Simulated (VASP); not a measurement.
# Mg5Te3 (R3m) in VASP: a series of runs, part 2 of 2

VASP 6.6.1. The steps go on from the part before.

## Step 3: Relaxation of shape and atoms at fixed volume, PBE (27.64 Å³/atom)

This run uses another cell than the first one, of 27.64 Å³/atom.

The input, INCAR:

```
SYSTEM = Mg5Te3
PREC = Accurate ; ENCUT = 600
EDIFF = 1E-7 ; ISMEAR = 0
SIGMA = 0.1 ; LREAL = .FALSE.
LASPH = .TRUE. ; NELM = 120
ALGO = Normal ; ISIF = 4
LWAVE = .FALSE. ; LCHARG = .FALSE.
GGA = PE ; IBRION = 2
NSW = 50 ; EDIFFG = -0.01
GGA_COMPAT = .FALSE. ; NELMIN = 4
```

The input, KPOINTS:

```
Automatic mesh
0
G
  6 6 6
  0 0 0
```

The input, POSCAR:

```
Mg5Te3
1.0
    4.1460397534      2.3937171677      3.7131184298
   -4.1460397534      2.3937171677      3.7131184298
    0.0000000000     -4.7874343354      3.7131184298
Mg Te
5 3
Direct
    0.7520081814      0.1462270032      0.7520081814
    0.7520081814      0.7520081814      0.1462270032
    0.1462270032      0.7520081814      0.7520081814
    0.6739142890      0.6739142890      0.6739142890
    0.1178403962      0.1178403962      0.1178403962
    0.4440098865      0.9912816256      0.4440098865
    0.4440098865      0.4440098865      0.9912816256
    0.9912816256      0.4440098865      0.4440098865
```

Potentials or basis: VASP PAW PBE potentials, release 64 (Mg, Te).

Run with:

```sh
> cat potpaw_PBE.64/Mg/POTCAR potpaw_PBE.64/Te/POTCAR > POTCAR
> mpirun -np 1 vasp_std > vasp.out
```

OUTCAR:

```text
SYSTEM = Mg5Te3
   PREC = Accurate
   ENCUT = 600
   EDIFF = 1E-7
   ISMEAR = 0
   LREAL = .FALSE.
   LASPH = .TRUE.
   NELM = 120
   ISIF = 4
   GGA = PE
   IBRION = 2
   NSW = 50
   EDIFFG = -0.01
   NELMIN = 4

 ion  position               nearest neighbor table
   1  0.752  0.146  0.752-   7 2.90   8 2.90   6 2.95   4 3.00   4 3.21   5 3.22   3 3.27   2 3.27

   2  0.752  0.752  0.146-   6 2.90   8 2.90   7 2.95   4 3.00   4 3.21   5 3.22   3 3.27   1 3.27

   3  0.146  0.752  0.752-   7 2.90   6 2.90   8 2.95   4 3.00   4 3.21   5 3.22   1 3.27   2 3.27

   4  0.674  0.674  0.674-   6 2.67   8 2.67   7 2.67   3 3.00   1 3.00   2 3.00   1 3.21   3 3.21
                             2 3.21
   5  0.118  0.118  0.118-   6 2.92   8 2.92   7 2.92   3 3.22   1 3.22   2 3.22
   6  0.444  0.991  0.444-   4 2.67   2 2.90   3 2.90   5 2.92   1 2.95
   7  0.444  0.444  0.991-   4 2.67   3 2.90   1 2.90   5 2.92   2 2.95
   8  0.991  0.444  0.444-   4 2.67   2 2.90   1 2.90   5 2.92   3 2.95

  LATTYP: Found a trigonal (rhomboedric) cell.
 ALAT       =     6.0586117213
 COS(alpha) =     0.0634074950

  Lattice vectors:

 A1 = (   4.1460397534,   2.3937171677,   3.7131184298)
 A2 = (  -4.1460397534,   2.3937171677,   3.7131184298)
 A3 = (   0.0000000000,  -4.7874343354,   3.7131184298)

Analysis of symmetry for initial positions (statically):
=====================================================================
 Subroutine PRICEL returns:
 Original cell was already a primitive cell.

 Routine SETGRP: Setting up the symmetry group for a
 trigonal (rhombohedral) supercell.

 Subroutine GETGRP returns: Found  6 space group operations
 (whereof  6 operations were pure point group operations)
 out of a pool of 12 trial point group operations.

The static configuration has the point symmetry C_3v.

Analysis of symmetry for dynamics (positions and initial velocities):
=====================================================================
 Subroutine PRICEL returns:
 Original cell was already a primitive cell.

 Routine SETGRP: Setting up the symmetry group for a
 trigonal (rhombohedral) supercell.

 Subroutine GETGRP returns: Found  6 space group operations
 (whereof  6 operations were pure point group operations)
 out of a pool of 12 trial point group operations.

The dynamic configuration has the point symmetry C_3v.

 Subroutine INISYM returns: Found  6 space group operations
 (whereof  6 operations are pure point group operations),
 and found     1 'primitive' translations

----------------------------------------------------------------------------------------

                                     Primitive cell

  volume of cell :     221.1039

  direct lattice vectors                    reciprocal lattice vectors
     4.146039753  2.393717168  3.713118430     0.120597011  0.069626717  0.089771802
    -4.146039753  2.393717168  3.713118430    -0.120597011  0.069626717  0.089771802
     0.000000000 -4.787434335  3.713118430     0.000000000 -0.139253433  0.089771802

  length of vectors
     6.058611721  6.058611721  6.058611721     0.165681909  0.165681909  0.165681909

  position of ions in fractional coordinates (direct lattice)
     0.752008181  0.146227003  0.752008181
     0.752008181  0.752008181  0.146227003
[... 78 lines left out ...]
   NGXF,Y,Z  is equivalent  to a cutoff of  26.34, 26.34, 26.34 a.u.
 SYSTEM =  Mg5Te3
   PREC   = accura    normal or accurate (medium, high low for compatibility)
   ISTART =      0    job   : 0-new  1-cont  2-samecut
   ICHARG =      2    charge: 1-file 2-atom 10-const
   ISPIN  =      1    spin polarized calculation?
   LNONCOLLINEAR =      F non collinear calculations
   LSORBIT =      F    spin-orbit coupling
   LASPH  =      T    aspherical Exc in radial PAW
   ENCUT  =  600.0 eV  44.10 Ry    6.64 a.u.  12.10 12.10 12.10*2*pi/ulx,y,z
   NELM   =    120;   NELMIN=  4; NELMDL= -5     # of ELM steps
   EDIFF  = 0.1E-06   stopping-criterion for ELM
   LREAL  =      F    real-space projection
   EDIFFG = -.1E-01   stopping-criterion for IOM
   NSW    =     50    number of steps for IOM
   IBRION =      2    ionic relax: 0-MD 1-quasi-New 2-CG
   NFREE  =      1    steps in history (QN), initial steepest desc. (CG)
   ISIF   =      4    stress and relaxation
   ISYM   =      2    0-nonsym 1-usesym 2-fastsym
   POTIM  = 0.5000    time-step for ionic-motion
   TEBEG  =    0.0;   TEEND  =   0.0 temperature during run
   PSTRESS=    0.0 pullay stress
   NELECT =      28.0000    total number of electrons
   NUPDOWN=      -1.0000    fix difference up-down
   EMIN   =  10.00;   EMAX   =-10.00  energy-range for DOS
   EFERMI =   0.00;   METHOD = LEGACY
   ISMEAR =     0;   SIGMA  =   0.10  broadening in eV -4-tet -1-fermi 0-gaus
   EFERMI_NEDOS =   21; number of points for ismear=-14 and -15
   IALGO  =     38    algorithm
   IMIX   =      4    mixing-type and parameters
     AMIX     =   0.40;   BMIX     =  1.00
     AMIX_MAG =   1.60;   BMIX_MAG =  1.00
  volume/ion in A,a.u.               =      27.64       186.51
  Fermi-wavevector in a.u.,A,eV,Ry     =   0.822108  1.553558  9.195649  0.675861
  Thomas-Fermi vector in A             =   1.933385
   LORBIT       =      0    0 simple, 1 ext, 2 COOP (PROOUT), +10 PAW based schemes
   GGA     = PE    functional components
   LHFCALC =     F    Hartree Fock is set to
   AEXX    =    0.0000 exact exchange contribution
   IVDW    =     0    specifies the selected vdW correction
   LEPSILON=     F    determine dielectric tensor
   LRPA    =     F    only Hartree local field effects (RPA)
 conjugate gradient relaxation of ions
 non-spin polarized calculation
 Gauss-broadening in eV      SIGMA  =   0.10
  energy-cutoff  :      600.00
  volume of cell :      221.10
 maximum number of plane-waves:      7419
   NGX = 25   NGY = 25   NGZ = 25

--------------------------------------- Ionic step        1  -------------------------------------------

 number of electron      27.9999999 magnetization

 Free energy of the ion-electron system (eV)
  ---------------------------------------------------
  ext. energy  EPLUGINS =         0.00000000
  ---------------------------------------------------
  free energy    TOTEN  =       -19.84614295 eV

  energy without entropy =      -19.83422414  energy(sigma->0) =      -19.84018355

------------------------ aborting loop because EDIFF is reached ----------------------------------------

  FORCE on cell =-STRESS in cart. coord.  units (eV):
  Direction    XX          YY          ZZ          XY          YZ          ZX
  --------------------------------------------------------------------------------------
  -------------------------------------------------------------------------------------
  Total        4.5503214      4.5503214      4.0048902     -0.0000000      0.0000000      0.0000000
  in kB       32.9728361     32.9728361     29.0204973     -0.0000000      0.0000000      0.0000000
  external PRESSURE =      31.6553898 kB  Pullay stress =       0.0000000 kB
[... 107 lines left out ...]
  FREE ENERGIE OF THE ION-ELECTRON SYSTEM (eV)
  ---------------------------------------------------
  free  energy   TOTEN  =       -19.8507706144 eV

  energy  without entropy=      -19.8385020600  energy(sigma->0) =      -19.84463634

[... ionic steps 4 to 7 ...]

--------------------------------------- Ionic step        8  -------------------------------------------

 number of electron      27.9999998 magnetization

------------------------ aborting loop because EDIFF is reached ----------------------------------------
[... 79 lines left out ...]
--------------------------------------- Ionic step       10  -------------------------------------------

 number of electron      27.9999998 magnetization

 Free energy of the ion-electron system (eV)
  ---------------------------------------------------
  ext. energy  EPLUGINS =         0.00000000
  ---------------------------------------------------
  free energy    TOTEN  =       -19.85304862 eV

  energy without entropy =      -19.83984670  energy(sigma->0) =      -19.84644766

 E-fermi :   4.5053     XC(G=0):  -8.5538

 val. band max:        4.5001395115   @ k =   0.3333   0.3333  -0.0000
 cond. band min:       4.5310109295   @ k =   0.0000   0.0000   0.0000
 fundamental gap:      0.0308714180
 Fermi energy:         4.5052677572

 k-point     1 :       0.0000    0.0000    0.0000
  band No.  band energies     occupation
      1      -7.9388      2.00000
      2      -6.8551      2.00000
      3      -6.8551      2.00000
      4      -1.4048      2.00000
      5      -0.2870      2.00000
      6      -0.2870      2.00000
[... 505 lines left out ...]
      6      -0.2956      2.00000
[... 11 lines left out ...]
     18       7.0251      0.00000
     19       7.1627      0.00000

 [... further k-points ...]
[... 5 lines left out ...]
  --------------------------------------------------------------------------------------
  -------------------------------------------------------------------------------------
  Total        4.0042457      4.0042457      3.9578755      0.0000000      0.0000000      0.0000000
  in kB       29.0158269     29.0158269     28.6798159      0.0000000      0.0000000      0.0000000
  external PRESSURE =      28.9038232 kB  Pullay stress =       0.0000000 kB
[... 23 lines left out ...]
  FREE ENERGIE OF THE ION-ELECTRON SYSTEM (eV)
  ---------------------------------------------------
  free  energy   TOTEN  =       -19.8530486205 eV

  energy  without entropy=      -19.8398467042  energy(sigma->0) =      -19.84644766

 reached required accuracy - stopping structural energy minimisation
```

It took 10 min on 1 thread of Oxide Virtual Turin-like, shared host; peak memory 0.4 GiB.

What came out:

```yaml
Free_energy: -19.8530 eV
Energy_gained_by_relaxing: 0.9 meV/atom
Ionic_steps: 10
Pressure_after_relaxing: 2.9 GPa
Largest_force_after_relaxing: 0.006 eV/Å
Band_gap_on_the_k_mesh: zero (bands 14 and 15 overlap by 0.51 eV)
```

Forces on the atoms (eV/Å):
```
Mg   0.005 -0.003  0.000
Mg   0.000  0.006  0.000
Mg  -0.005 -0.003  0.000
Mg   0.000  0.000  0.006
Mg   0.000  0.000 -0.003
Te   0.002 -0.001 -0.001
Te   0.000  0.002 -0.001
Te  -0.002 -0.001 -0.001
```

The path:
| step | energy change (eV) | largest force (eV/Å) | pressure (GPa) | volume (Å³) |
| --- | --- | --- | --- | --- |
| 1 | 0.0000 | 0.1525 | 3.17 | 221.10 |
| 2 | -0.0038 | 0.0646 | 3.06 | 221.10 |
| 3 | -0.0046 | 0.0701 | 2.99 | 221.10 |
| 4 | -0.0053 | 0.0599 | 2.97 | 221.10 |
| 5 | -0.0062 | 0.0302 | 2.91 | 221.10 |
| 6 | -0.0064 | 0.0250 | 2.91 | 221.10 |
| 7 | -0.0066 | 0.0244 | 2.91 | 221.10 |
| 8 | -0.0068 | 0.0109 | 2.89 | 221.10 |
| 9 | -0.0068 | 0.0148 | 2.88 | 221.10 |
| 10 | -0.0069 | 0.0063 | 2.89 | 221.10 |

Final structure:
```xyz
8
Lattice="4.1587 2.4010 3.6906 -4.1587 2.4010 3.6906 0.0000 -4.8020 3.6906" Properties=species:S:1:pos:R:3 pbc="T T T"
Mg    2.5331   -1.4625    6.1014
Mg    0.0000    2.9250    6.1014
Mg   -2.5331   -1.4625    6.1014
Mg    0.0000    0.0000    7.4225
Mg    0.0000    0.0000    1.2917
Te   -2.2897    1.3219    6.9421
Te    0.0000   -2.6439    6.9421
Te    2.2897    1.3219    6.9421
```

Caveat: semilocal functionals underestimate gaps, and a narrow one can read as zero; spin-orbit coupling is left out, which moves the levels of the heavy elements.

## Step 4: Relaxation of shape and atoms at fixed volume, PBE (28.55 Å³/atom)

This run uses another cell than the first one, of 28.55 Å³/atom.

The input, INCAR:

```
SYSTEM = Mg5Te3
  ALGO = Normal
  EDIFF = 1E-7
  EDIFFG = -0.01
  ENCUT = 600
  GGA = PE
  GGA_COMPAT = .FALSE.
  IBRION = 2
  ISIF = 4
  ISMEAR = 0
  LASPH = .TRUE.
  LCHARG = .FALSE.
  LREAL = .FALSE.
  LWAVE = .FALSE.
  NELM = 120
  NELMIN = 4
  NSW = 50
  PREC = Accurate
  SIGMA = 0.1
```

The input, KPOINTS:

```
k-points
0
G
  6 6 6
  0 0 0
```

The input, POSCAR:

```
Mg5Te3
1.0
    4.1843175358      2.4158168557      3.7656757137
   -4.1843175358      2.4158168557      3.7656757137
    0.0000000000     -4.8316337114      3.7656757137
Mg Te
5 3
Direct
    0.7500369263      0.1475065935      0.7500369263
    0.7500369263      0.7500369263      0.1475065935
    0.1475065935      0.7500369263      0.7500369263
    0.6767686500      0.6767686500      0.6767686500
    0.1192778179      0.1192778179      0.1192778179
    0.4446042410      0.9884640538      0.4446042410
    0.4446042410      0.4446042410      0.9884640538
    0.9884640538      0.4446042410      0.4446042410
```

Run with:

```sh
> cat potpaw_PBE.64/Mg/POTCAR potpaw_PBE.64/Te/POTCAR > POTCAR
> mpirun -np 1 vasp_std > vasp.out
```

Wall time 9.5 min (1 thread of Oxide Virtual Turin-like, shared host); peak memory 0.43 GiB.

It converged, with:

```yaml
Free_energy: -19.9576 eV
Energy_gained_by_relaxing: 0.8 meV/atom
Ionic_steps: 12
Pressure_after_relaxing: 1.7 GPa
Largest_force_after_relaxing: 0.009 eV/Å
Band_gap_on_the_k_mesh: zero (bands 14 and 15 overlap by 0.53 eV)
```

Forces in eV/Å, atoms in the order of the input:
```
Mg   0.003 -0.002  0.003
Mg   0.000  0.003  0.003
Mg  -0.003 -0.002  0.003
Mg   0.000  0.000  0.001
Mg   0.000  0.000 -0.003
Te   0.007 -0.004 -0.002
Te   0.000  0.008 -0.002
Te  -0.007 -0.004 -0.002
```

The path:
```csv
step,energy change (eV),largest force (eV/Å),pressure (GPa),volume (Å³)
1,0.0000,0.1455,2.01,228.39
2,-0.0035,0.0658,1.91,228.39
3,-0.0044,0.0652,1.84,228.39
4,-0.0051,0.0558,1.82,228.39
5,-0.0060,0.0281,1.77,228.39
6,-0.0060,0.0240,1.76,228.39
7,-0.0062,0.0222,1.76,228.39
8,-0.0064,0.0243,1.74,228.39
9,-0.0065,0.0140,1.74,228.39
10,-0.0066,0.0145,1.75,228.39
11,-0.0066,0.0122,1.75,228.39
12,-0.0066,0.0085,1.73,228.39
```

Final structure:
```xyz
8
Lattice="4.1957 2.4224 3.7452 -4.1957 2.4224 3.7452 0.0000 -4.8448 3.7452" Properties=species:S:1:pos:R:3 pbc="T T T"
Mg    2.5435   -1.4685    6.1811
Mg    0.0000    2.9370    6.1811
Mg   -2.5435   -1.4685    6.1811
Mg    0.0000    0.0000    7.5672
Mg    0.0000    0.0000    1.3256
Te   -2.2969    1.3261    7.0387
Te    0.0000   -2.6523    7.0387
Te    2.2969    1.3261    7.0387
```

Levels at points of the mesh, in eV from the Fermi level:
| k point | band 11 | band 12 | band 13 | band 14 | band 15 | band 16 | band 17 | band 18 |
| --- | --- | --- | --- | --- | --- | --- | --- | --- |
| (0.00, 0.00, 0.00) | -2.46 | -1.97 | -1.97 | 0.05 | 0.05 | 0.18 | 1.15 | 1.53 |
| (0.50, 0.00, 0.00) | -2.50 | -2.17 | -1.84 | -1.22 | 0.20 | 0.89 | 1.74 | 2.15 |
| (0.50, 0.50, 0.00) | -2.31 | -2.19 | -1.80 | -0.71 | 0.45 | 0.97 | 1.94 | 2.34 |
| (0.50, 0.50, 0.50) | -1.93 | -1.78 | -1.78 | 0.39 | 1.64 | 1.64 | 1.89 | 1.98 |

Caveat: semilocal functionals underestimate gaps, and a narrow one can read as zero; spin-orbit coupling is left out, which moves the levels of the heavy elements.

## Step 5: Relaxation of shape and atoms at fixed volume, PBE (29.46 Å³/atom)

This run uses another cell than the first one, of 29.46 Å³/atom.

The input, INCAR:

```
ALGO     = Normal         # electronic algorithm
EDIFF    = 1E-7           # SCF threshold, eV
EDIFFG   = -0.01          # ionic threshold
ENCUT    = 600            # plane-wave cutoff, eV
GGA      = PE             # functional
GGA_COMPAT= False        
IBRION   = 2              # ionic algorithm
ISIF     = 4              # what is computed and relaxed
ISMEAR   = 0              # smearing method
LASPH    = True           # aspherical terms in the spheres
LCHARG   = False          # write CHGCAR
LREAL    = False          # projectors in reciprocal space
LWAVE    = False          # write WAVECAR
NELM     = 120            # most SCF steps
NELMIN   = 4            
NSW      = 50             # ionic steps
PREC     = Accurate       # precision mode
SIGMA    = 0.1            # smearing width, eV
```

The input, KPOINTS:

```
k-points
0
Gamma
  6 6 6
```

The input, POSCAR:

```
Mg5Te3
1.0
    4.2241952261      2.4388402509      3.8128358126
   -4.2241952261      2.4388402509      3.8128358126
    0.0000000000     -4.8776805018      3.8128358126
Mg Te
5 3
Direct
    0.7479127249      0.1487967327      0.7479127249
    0.7479127249      0.7479127249      0.1487967327
    0.1487967327      0.7479127249      0.7479127249
    0.6791962744      0.6791962744      0.6791962744
    0.1209290708      0.1209290708      0.1209290708
    0.4454201067      0.9857117089      0.4454201067
    0.4454201067      0.4454201067      0.9857117089
    0.9857117089      0.4454201067      0.4454201067
```

Run with:

```sh
> cat potpaw_PBE.64/Mg/POTCAR potpaw_PBE.64/Te/POTCAR > POTCAR
> mpirun -np 1 vasp_std > vasp.out
```

Wall time 19 min (1 thread of Oxide Virtual Turin-like, shared host); peak memory 0.43 GiB.

It converged, with:

- Free energy: -20.0141 eV
- Energy gained by relaxing: 0.8 meV/atom
- Ionic steps: 13
- Pressure after relaxing: 0.8 GPa
- Largest force after relaxing: 0.009 eV/Å
- Band gap on the k mesh: zero (bands 14 and 15 overlap by 0.54 eV)

Forces in eV/Å, atoms in the order of the input:
```
Mg   0.007 -0.004  0.002
Mg   0.000  0.008  0.002
Mg  -0.007 -0.004  0.002
Mg   0.000  0.000  0.002
Mg   0.000  0.000  0.003
Te   0.005 -0.003 -0.003
Te   0.000  0.006 -0.003
Te  -0.005 -0.003 -0.003
```

The path:
```csv
step,energy change (eV),largest force (eV/Å),pressure (GPa),volume (Å³)
1,0.0000,0.1392,1.04,235.68
2,-0.0032,0.0690,0.95,235.68
3,-0.0043,0.0632,0.86,235.68
4,-0.0043,0.0599,0.86,235.68
5,-0.0050,0.0507,0.85,235.68
6,-0.0059,0.0239,0.80,235.68
7,-0.0059,0.0215,0.79,235.68
8,-0.0061,0.0197,0.79,235.68
9,-0.0062,0.0265,0.78,235.68
10,-0.0062,0.0219,0.78,235.68
11,-0.0063,0.0132,0.78,235.68
12,-0.0063,0.0104,0.77,235.68
13,-0.0064,0.0086,0.77,235.68
```

Final structure:
```
Mg Te
1.0
     4.23179    2.44322    3.79916
    -4.23179    2.44322    3.79916
     0.00000   -4.88645    3.79916
Mg Te
5 3
Direct
  0.75001 0.14757 0.75001
  0.75001 0.75001 0.14757
  0.14757 0.75001 0.75001
  0.67668 0.67668 0.67668
  0.11913 0.11913 0.11913
  0.44460 0.98869 0.44460
  0.44460 0.44460 0.98869
  0.98869 0.44460 0.44460
```

Levels at points of the mesh, in eV from the Fermi level:
| k point | band 12 | band 13 | band 14 | band 15 | band 16 | band 17 |
| --- | --- | --- | --- | --- | --- | --- |
| (0.00, 0.00, 0.00) | -1.96 | -1.96 | 0.08 | 0.08 | 0.21 | 1.18 |
| (0.50, 0.00, 0.00) | -2.16 | -1.80 | -1.20 | 0.19 | 0.89 | 1.71 |
| (0.50, 0.50, 0.00) | -2.21 | -1.81 | -0.70 | 0.43 | 0.94 | 1.95 |
| (0.50, 0.50, 0.50) | -1.79 | -1.79 | 0.40 | 1.56 | 1.56 | 1.74 |

Caveat: semilocal functionals underestimate gaps, and a narrow one can read as zero; spin-orbit coupling is left out, which moves the levels of the heavy elements.

## Step 6: Summary

```tsv
task	cell	k mesh	gap on the mesh (eV)	pressure (GPa)	largest force (eV/Å)
single point	a = 6.294 Å, angles 85.4°, 8 atoms, atomic positions A	3 × 3 × 3	none	0.8	0.41
relaxation of shape and atoms at fixed volume	relaxed from a = 6.059 Å, angles 86.4°, 8 atoms, atomic positions B	6 × 6 × 6	none	2.9	0.01
relaxation of shape and atoms at fixed volume	relaxed from a = 6.126 Å, angles 86.2°, 8 atoms, atomic positions C	6 × 6 × 6	none	1.7	0.01
relaxation of shape and atoms at fixed volume	relaxed from a = 6.191 Å, angles 86.0°, 8 atoms, atomic positions D	6 × 6 × 6	none	0.8	0.01
```

Alike in all rows: level PBE; potentials or basis VASP PAW PBE potentials, release 64 (Mg, Te); no spin polarisation; cutoff (eV) 600; smearing gaussian 0.1 eV.

Caveats: semilocal functionals underestimate gaps, and a narrow one can read as zero; spin-orbit coupling is left out, which moves the levels of the heavy elements.

Absolute energies hang on the potentials; compare differences alone.

The gap in the log of VASP goes by the Fermi energy; the results here count the filled bands.